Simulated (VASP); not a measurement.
# Mg2ZnO3 (Cmmm) in VASP: single point with PBE

Aim: the single point of Mg2ZnO3 with PBE.

Everything below comes from runs of VASP 6.6.1. Logs are shortened: lines on timing, memory, paths and dates and some standing lists are left out, and cuts for length are marked.

## (1) The cell of the first run

Symmetry: Cmmm, No. 65, orthorhombic system. The conventional cell has a = 5.349 Å, b = 6.544 Å, c = 4.128 Å, α = 90.00°, β = 90.00°, γ = 90.00°. Mg (site symmetry 2/m) has 2 O at 1.64 Å and 2 Zn at 2.11 Å within 2.2 Å. Within 1.9 Å of Zn (site symmetry mmm) lie 2 O at 1.41 Å. Within 1.9 Å of O (site symmetry 2mm) lie 1 Zn at 1.41 Å and 2 Mg at 1.64 Å. O (site symmetry mmm) has 2 Zn at 2.06 Å and 4 O at 2.50 Å within 2.7 Å.

## (2) Single point, PBE

Input file INCAR:

```
SYSTEM = Mg2ZnO3
ALGO = Normal
EDIFF = 1E-6
ENCUT = 520
GGA = PE
ISIF = 2
ISMEAR = 0
LASPH = .TRUE.
LCHARG = .FALSE.
LREAL = .FALSE.
LWAVE = .FALSE.
NBANDS = 26
NELM = 80
PREC = Accurate
SIGMA = 0.1
```

Input file KPOINTS:

```
k-points
0
G
  4 4 4
  0 0 0
```

Input file POSCAR:

```
Mg2ZnO3
1.0
    2.6743706800     -3.2720696000      0.0000000000
    2.6743706800      3.2720696000      0.0000000000
    0.0000000000      0.0000000000      4.1278834700
Mg Zn O
2 1 3
Direct
    0.0000000000      0.5000000000      0.0000000000
    0.5000000000      0.0000000000      0.0000000000
    0.0000000000      0.0000000000      0.0000000000
    0.2635617200      0.2635617200      0.0000000000
    0.7364382800      0.7364382800      0.0000000000
    0.0000000000      0.0000000000      0.5000000000
```

Potentials or basis: VASP PAW PBE potentials, release 64 (Mg, Zn, O).

Launch:

```bash
$ cat potpaw_PBE.64/Mg/POTCAR potpaw_PBE.64/Zn/POTCAR potpaw_PBE.64/O/POTCAR > POTCAR
$ mpirun -np 1 vasp_std > vasp.out
```

OUTCAR:

```text
SYSTEM = Mg2ZnO3
   EDIFF = 1E-6
   ENCUT = 520
   GGA = PE
   ISIF = 2
   ISMEAR = 0
   LASPH = .TRUE.
   LREAL = .FALSE.
   NELM = 80
   PREC = Accurate

 ion  position               nearest neighbor table
   1  0.000  0.500  0.000-   4 1.64   5 1.64   3 2.11   3 2.11   2 2.67   2 2.67   2 3.27   2 3.27

   2  0.500  0.000  0.000-   4 1.64   5 1.64   3 2.11   3 2.11   1 2.67   1 2.67   1 3.27   1 3.27

   3  0.000  0.000  0.000-   4 1.41   5 1.41   6 2.06   6 2.06   1 2.11   2 2.11   1 2.11   2 2.11

   4  0.264  0.264  0.000-   3 1.41   2 1.64   1 1.64
   5  0.736  0.736  0.000-   3 1.41   2 1.64   1 1.64
   6  0.000  0.000  0.500-   3 2.06   3 2.06

  LATTYP: Found a base centered orthorhombic cell.
 ALAT       =     5.3487413600
 B/A-ratio  =     1.2234914271
 C/A-ratio  =     0.7717485652

  Lattice vectors:

 A1 = (   2.6743706800,  -3.2720696000,   0.0000000000)
 A2 = (   2.6743706800,   3.2720696000,   0.0000000000)
 A3 = (   0.0000000000,   0.0000000000,   4.1278834700)

Analysis of symmetry for initial positions (statically):
=====================================================================
 Subroutine PRICEL returns:
 Original cell was already a primitive cell.

 Routine SETGRP: Setting up the symmetry group for a
 base centered orthorhombic supercell.

 Subroutine GETGRP returns: Found  8 space group operations
 (whereof  8 operations were pure point group operations)
 out of a pool of  8 trial point group operations.

The static configuration has the point symmetry D_2h.

Analysis of symmetry for dynamics (positions and initial velocities):
=====================================================================
 Subroutine PRICEL returns:
 Original cell was already a primitive cell.

 Routine SETGRP: Setting up the symmetry group for a
 base centered orthorhombic supercell.

 Subroutine GETGRP returns: Found  8 space group operations
 (whereof  8 operations were pure point group operations)
 out of a pool of  8 trial point group operations.

The dynamic configuration has the point symmetry D_2h.

 Subroutine INISYM returns: Found  8 space group operations
 (whereof  8 operations are pure point group operations),
 and found     1 'primitive' translations

[... 96 lines left out ...]
   ENCUT  =  520.0 eV  38.22 Ry    6.18 a.u.   7.86  7.86  7.68*2*pi/ulx,y,z
   NELM   =     80;   NELMIN=  2; NELMDL= -5     # of ELM steps
   EDIFF  = 0.1E-05   stopping-criterion for ELM
   LREAL  =      F    real-space projection
   EDIFFG = 0.1E-04   stopping-criterion for IOM
   NSW    =      0    number of steps for IOM
   IBRION =     -1    ionic relax: 0-MD 1-quasi-New 2-CG
   NFREE  =      0    steps in history (QN), initial steepest desc. (CG)
   ISIF   =      2    stress and relaxation
   ISYM   =      2    0-nonsym 1-usesym 2-fastsym
   POTIM  = 0.5000    time-step for ionic-motion
   TEBEG  =    0.0;   TEEND  =   0.0 temperature during run
   PSTRESS=    0.0 pullay stress
   NELECT =      34.0000    total number of electrons
   NUPDOWN=      -1.0000    fix difference up-down
   EMIN   =  10.00;   EMAX   =-10.00  energy-range for DOS
   EFERMI =   0.00;   METHOD = LEGACY
   ISMEAR =     0;   SIGMA  =   0.10  broadening in eV -4-tet -1-fermi 0-gaus
   EFERMI_NEDOS =   21; number of points for ismear=-14 and -15
   IALGO  =     38    algorithm
   IMIX   =      4    mixing-type and parameters
     AMIX     =   0.40;   BMIX     =  1.00
     AMIX_MAG =   1.60;   BMIX_MAG =  1.00
  volume/ion in A,a.u.               =      12.04        81.25
  Fermi-wavevector in a.u.,A,eV,Ry     =   1.273407  2.406391 22.062742  1.621566
  Thomas-Fermi vector in A             =   2.406232
   LORBIT       =      0    0 simple, 1 ext, 2 COOP (PROOUT), +10 PAW based schemes
   GGA     = PE    functional components
   LHFCALC =     F    Hartree Fock is set to
   AEXX    =    0.0000 exact exchange contribution
   IVDW    =     0    specifies the selected vdW correction
   LEPSILON=     F    determine dielectric tensor
   LRPA    =     F    only Hartree local field effects (RPA)
 non-spin polarized calculation
 Gauss-broadening in eV      SIGMA  =   0.10
  energy-cutoff  :      520.00
  volume of cell :       72.24
 maximum number of plane-waves:      1986
   NGX = 15   NGY = 15   NGZ = 15

 number of electron      33.9999984 magnetization

 Free energy of the ion-electron system (eV)
  ---------------------------------------------------
  ext. energy  EPLUGINS =         0.00000000
  ---------------------------------------------------
  free energy    TOTEN  =        -9.28422116 eV

  energy without entropy =       -9.27839043  energy(sigma->0) =       -9.28130579

 E-fermi :   3.8542     XC(G=0):  -9.6161

 val. band max:        3.6098664981   @ k =   0.5000   0.2500   0.5000
 cond. band min:       3.8818811415   @ k =   0.0000   0.0000   0.2500
 fundamental gap:      0.2720146435
 Fermi energy:         3.8541917105

 k-point     1 :       0.0000    0.0000    0.0000
  band No.  band energies     occupation
      1     -19.6247      2.00000
      2     -16.8474      2.00000
      3     -13.3269      2.00000
      4      -8.5981      2.00000
      5      -7.9328      2.00000
      6      -7.2427      2.00000
[... 598 lines left out ...]
     25      13.0939      0.00000
     26      13.3781      0.00000

------------------------ aborting loop because EDIFF is reached ----------------------------------------

  FORCE on cell =-STRESS in cart. coord.  units (eV):
  Direction    XX          YY          ZZ          XY          YZ          ZX
  --------------------------------------------------------------------------------------
  -------------------------------------------------------------------------------------
  Total       98.1842696     55.8856164      4.9350460      0.0000000      0.0000000      0.0000000
  in kB     2177.4637641   1239.3930845    109.4460841      0.0000000      0.0000000      0.0000000
  external PRESSURE =    1175.4343109 kB  Pullay stress =       0.0000000 kB

 VOLUME and BASIS-vectors are now :
 -----------------------------------------------------------------------------
  energy-cutoff  :      520.00
  volume of cell :       72.24
      direct lattice vectors                 reciprocal lattice vectors
     2.674370680 -3.272069600  0.000000000     0.186959872 -0.152808485  0.000000000
     2.674370680  3.272069600  0.000000000     0.186959872  0.152808485  0.000000000
     0.000000000  0.000000000  4.127883470     0.000000000  0.000000000  0.242254901

 POSITION                                       TOTAL-FORCE (eV/Angst)
 -----------------------------------------------------------------------------------
      1.33719      1.63603      0.00000         0.000000      0.000000      0.000000
      1.33719     -1.63603      0.00000         0.000000      0.000000      0.000000
      0.00000      0.00000      0.00000         0.000000      0.000000      0.000000
      1.40972      0.00000      0.00000        26.205932      0.000000     -0.000000
      3.93902      0.00000      0.00000       -26.205932      0.000000      0.000000
      0.00000      0.00000      2.06394         0.000000      0.000000      0.000000
 -----------------------------------------------------------------------------------
    total drift:                               -0.000000     -0.000000     -0.000000

  FREE ENERGIE OF THE ION-ELECTRON SYSTEM (eV)
  ---------------------------------------------------
  free  energy   TOTEN  =        -9.2842211585 eV

  energy  without entropy=       -9.2783904310  energy(sigma->0) =       -9.28130579
```

stdout:

```text
POSCAR found type information on POSCAR MgZnO
 POSCAR found :  3 types and       6 ions
 scaLAPACK will be used
 LDA part: xc-table for (Slater+PW92), standard interpolation
 POSCAR, INCAR and KPOINTS ok, starting setup
 FFT: planning ... GRIDC
 FFT: planning ... GRID_SOFT
 FFT: planning ... GRID
 WAVECAR not read
 entering main loop
```

It took 37 s on 1 thread of Intel Xeon 6975P-C, shared host; peak memory 0.19 GiB.

Results:

```yaml
Free_energy: -9.2842 eV
Pressure: 117.5 GPa
Largest_force: 26.206 eV/Å
Band_gap_on_the_k_mesh: zero (band 17 reaches 3.90 eV, above the bottom of band 18 at 3.09 eV)
```

Forces in eV/Å, atoms in the order of the input:
```
Mg    0.000   0.000   0.000
Mg    0.000   0.000   0.000
Zn    0.000   0.000   0.000
O    26.206   0.000   0.000
O   -26.206   0.000   0.000
O     0.000   0.000   0.000
```

Levels at points of the mesh, in eV from the Fermi level:
| k point | band 15 | band 16 | band 17 | band 18 | band 19 | band 20 |
| --- | --- | --- | --- | --- | --- | --- |
| (0.00, 0.00, 0.00) | -3.04 | -2.10 | -1.71 | -0.76 | 0.63 | 5.46 |
| (0.50, 0.00, 0.00) | -3.08 | -2.01 | -1.92 | 1.24 | 1.76 | 5.50 |
| (0.50, 0.50, 0.00) | -3.06 | -2.33 | -2.15 | 1.49 | 4.01 | 4.75 |
| (0.00, 0.00, 0.50) | -2.31 | -0.82 | -0.67 | -0.54 | 1.18 | 2.45 |
| (0.50, 0.00, 0.50) | -2.55 | -0.93 | 0.05 | 0.26 | 2.93 | 3.01 |
| (0.50, 0.50, 0.50) | -3.08 | -0.86 | -0.42 | 0.60 | 3.77 | 3.90 |

Caveat: the k points lie up to 0.38 Å⁻¹ apart; forces of over 1 eV/Å act on the atoms, so gaps and moduli don't describe the material at rest.
